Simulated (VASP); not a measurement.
The system is La.

```
La
1.0
     3.31754    0.00000    0.00000
     0.00000    3.31754    0.00000
     0.00000    0.00000    3.31754
La
1
Cartesian
  0.0000 0.0000 0.0000
```

This isn't the form of La at room conditions, which is double hcp.

Base run:

```yaml
Program: VASP 6.6.1
Functional: PBE
Potentials_or_basis: VASP PAW PBE potentials, release 64 (La)
Cutoff: 500 eV
k_mesh: 11 × 11 × 11
Occupations: fermi-dirac, width 0.05 eV
Spin: no spin polarisation
```

Its results: band gap on the k mesh zero (an odd number of electrons rules out a gap without spin polarisation); pressure 0.0 GPa.

**Question.** The run is repeated on the same cell with these changes: functional from PBE to PBEsol. What comes out?

**Answer.** Band gap on the k mesh zero (an odd number of electrons rules out a gap without spin polarisation); pressure -2.1 GPa.

PBEsol binds more tightly than PBE, so the same cell stands under less pressure.

Caveats: spin-orbit coupling is left out, which moves the levels of the heavy elements; the PAW data sets were made with another functional, which shifts forces and pressure a little (at least some runs).

Wall time of the runs: PBE single point, 15 s; PBEsol single point, 19 s. They ran on one MPI rank of Intel Xeon 8481C. Launch command: `mpirun -np 1 vasp_std > vasp.out`. This isn't a like-for-like benchmark. The hosts were shared with other jobs, which can slow a run.
